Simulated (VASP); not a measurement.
Set up this calculation in VASP 6.6.1, as the native input.

- Task: single point
- Functional: PBE
- Potentials or basis: VASP PAW PBE potentials, release 64 (Al, H)
- Cutoff: 520 eV
- k mesh: 9 × 3 × 1
- Occupations: gaussian, width 0.1 eV
- Spin: no spin polarisation
- Dipole correction: yes
- Further INCAR settings: ALGO = Normal; EDIFF = 1e-06; NBANDS = 25

The structure of Al9H lies in POSCAR:

```
Al9H
1.0
    2.8543223330      0.0000000000      0.0000000000
   -1.4271611665      9.7033329366      0.0000000000
    0.0000000000      0.0000000000     21.7902708969
Al H
9 1
Direct
    0.5324485604      0.0648971207      0.1835681630
    0.6709687938      0.3419375876      0.2292758741
    0.2986728405      0.5973456810      0.2384174163
    0.9263768872      0.8527537744      0.2475589585
    0.0639738222      0.1277383808      0.2937147080
    0.1995905480      0.4042696935      0.3452583266
    0.8288544886      0.6597110299      0.3524478004
    0.4526361687      0.9111292155      0.3607640453
    0.5925232094      0.1814597089      0.4034034702
    1.2175232094      0.8064597089      0.4121229580
```

The input as run:

INCAR

```
PREC     = Accurate       # precision mode
ENCUT    = 520            # plane-wave cutoff, eV
EDIFF    = 1E-6           # SCF threshold, eV
ISMEAR   = 0              # smearing method
SIGMA    = 0.1            # smearing width, eV
LREAL    = F              # projectors in reciprocal space
LASPH    = T              # aspherical terms in the spheres
NELM     = 80             # most SCF steps
ALGO     = Normal         # electronic algorithm
ISIF     = 2              # what is computed and relaxed
LWAVE    = F              # write WAVECAR
LCHARG   = T              # write CHGCAR
LDIPOL   = T            
IDIPOL   = 3            
DIPOL    = 0.5 0.5 0.307
GGA      = PE             # functional
LELF     = T              # ELF
LVHAR    = T            
LVACPOTAV= T            
NBANDS   = 25             # bands
```

KPOINTS

```
regular mesh
0
Gamma
  9 3 1
```

Potentials or basis: VASP PAW PBE potentials, release 64 (Al, H).

Launch:

```sh
$ cat potpaw_PBE.64/Al/POTCAR potpaw_PBE.64/H/POTCAR > POTCAR
$ mpirun -np 1 vasp_std > vasp.out
```

It gave:

```json
{"Largest force": "1.198 eV/Å", "Band gap on the k mesh": "zero (bands 14 and 15 overlap by 0.65 eV)"}
```

Run time: 3.5 min on 1 thread of AMD EPYC 9R45 (Zen 5), with other jobs on the host, peak memory 0.69 GiB.
